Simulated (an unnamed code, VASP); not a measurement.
Sn: VASP beside the unnamed code

Contents of INCAR:

```
  ALGO = Normal
  EDIFF = 1E-8
  ENCUT = 520
  GGA = CA
  ISIF = 2
  ISMEAR = -1
  KPAR = 2
  LASPH = True
  LCHARG = False
  LEFG = True
  LREAL = False
  LWAVE = False
  NBANDS = 21
  NELM = 100
  PREC = Accurate
  SIGMA = 0.05
```

File KPOINTS:

```
k-points
0
Gamma
  15 15 15
```

File POSCAR:

```
Sn
1.0
   -2.9383825000      2.9224760000      1.5906500000
    2.9224760000     -2.9383825000      1.5906500000
    2.9092240000      2.9092240000     -1.6198085000
Sn
2
Direct
    0.0000000000      0.0000000000      0.0000000000
    0.7500000000      0.2500000000      0.5000000000
```

Input for the unnamed code:

```yaml
crystal:
  lattice:
    - [-2.9383825, 2.922476, 1.59065]
    - [2.922476, -2.9383825, 1.59065]
    - [2.909224, 2.909224, -1.6198085]
  atoms:
    - { symbol: Sn, position: [0.0, 0.0, 0.0] }
    - { symbol: Sn, position: [0.75, 0.25, 0.5] }
kpoints:
  mp_grid: { grid: [15, 15, 15] }
scf:
  occupations: { method: fermi_dirac, width: 0.05 }
hamiltonian:
  xc: lda
  pseudopotentials: { kind: paw }
output:
  forces: true
  stress: true
  eigenvalues: true
  efg: { contact_densities: true }
  write_density: true
  write_potential: true
  elf: true
  volumetric_format: npy
```

Change from the starting cell: equal xy, yz and zx shear strains of -1 %, PAW files.

Alike in both runs: task electric field gradients; functional LDA; k mesh 15 × 15 × 15; occupations fermi-dirac, width 0.05 eV; no spin polarisation.

|  | VASP | unnamed code |
| --- | --- | --- |
| version | VASP 6.6.1 | unnamed code |
| potentials or method | VASP PAW LDA potentials, release 64 (Sn_d) | PAW with the unnamed code's default frozen-core files, scalar-relativistic |
| plane-wave cutoff (eV) | 520 | 420 |
| valence electrons in the cell | 28 | 28 |

```tsv
	VASP	unnamed code	unnamed code less VASP
pressure (GPa)	-1.8	-1.8	0.00
traceless stress, the component that is largest in VASP (GPa)	-0.63	-0.64	-0.010
rms of the force components (eV/Å)	0.016	0.016	0.0000
size of Vzz on the site where it differs most (V/Å²)	45.2	45.3	+0.09
```

LDA's correlation is that of Perdew and Zunger in VASP and of Perdew and Wang (1992) in the unnamed code. Atom by atom the forces differ by 0.000 eV/Å (rms over components).

How long it took:

|  | VASP | unnamed code |
| --- | --- | --- |
| wall time | not given | 66 s |
| run on | 2 cores (one MPI rank each) | 1 thread |
| processor | AMD EPYC 9R45 (Zen 5) | Arm Neoverse V1 |
| launch command | `mpirun -np 2 vasp_std > vasp.out` | `dft run input.yaml --threads 1 --pin off --max-ram 3072MiB --backend cpu --events-out ev --progress --plain --runs-dir out` |

Each time is that of a single run on a shared host, so it is rough. A run may also have computed things that aren't shown. The unnamed code was a development build. These times show the scale of the cost.
